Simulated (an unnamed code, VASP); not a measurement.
**C in VASP and in the unnamed code**

INCAR

```
PREC     = Accurate       # precision mode
ENCUT    = 600            # plane-wave cutoff, eV
EDIFF    = 1E-6           # SCF threshold, eV
ISMEAR   = -1             # smearing method
SIGMA    = 0.15           # smearing width, eV
LREAL    = False          # projectors in reciprocal space
LASPH    = True           # aspherical terms in the spheres
NELM     = 80             # most SCF steps
ALGO     = Normal         # electronic algorithm
ISIF     = 3              # what is computed and relaxed
LWAVE    = False          # write WAVECAR
LCHARG   = False          # write CHGCAR
IBRION   = 2              # ionic algorithm
NSW      = 80             # ionic steps
EDIFFG   = -0.01          # ionic threshold
```

The input KPOINTS:

```
regular mesh
0
Gamma
  11 11 4
```

The input POSCAR:

```
C
1.0
    1.2280500000     -2.1270600000      0.0000000000
    1.2280500000      2.1270600000      0.0000000000
    0.0000000000      0.0000000000      7.1732700000
C
4
Direct
    0.0833800000      0.9166200000      0.7531400000
    0.5833800000      0.4166200000      0.2468600000
    0.9166200000      0.0833800000      0.2468600000
    0.4166200000      0.5833800000      0.7531400000
```

Input for the unnamed code:

```yaml
crystal:
  lattice:
    - [1.22805, -2.12706, 0.0]
    - [1.22805, 2.12706, 0.0]
    - [0.0, 0.0, 7.17327]
  atoms:
    - { symbol: C, position: [0.08338, 0.91662, 0.75314] }
    - { symbol: C, position: [0.58338, 0.41662, 0.24686] }
    - { symbol: C, position: [0.91662, 0.08338, 0.24686] }
    - { symbol: C, position: [0.41662, 0.58338, 0.75314] }
basis:
  ecutwfc: 450.0
kpoints:
  mp_grid:
    grid: [11, 11, 4]
hamiltonian:
  xc: lda
  dispersion: none
scf:
  occupations:
    method: fermi_dirac
    width: 0.15
relax:
  max_steps: 60
  cell: {}
```

Alike in both runs: task relaxation of cell and atoms; functional LDA; k mesh 11 × 11 × 4; occupations fermi-dirac, width 0.15 eV; no spin polarisation.

```csv
,VASP,unnamed code
version,VASP 6.6.1,unnamed code
potentials or method,"VASP PAW LDA potentials, release 64 (C), cutoff 600 eV","plane waves, PAW"
valence electrons in the cell,16,16
```

|  | VASP | unnamed code | unnamed code less VASP |
| --- | --- | --- | --- |
| relaxed volume (Å³/atom) | 8.57 | 8.71 | +0.137 |
| relaxed length of the cell vector where the two differ most in proportion (Å) | 6.619 | 6.729 | +0.1096 |

LDA's correlation is that of Perdew and Zunger in VASP and of Perdew and Wang (1992) in the unnamed code.
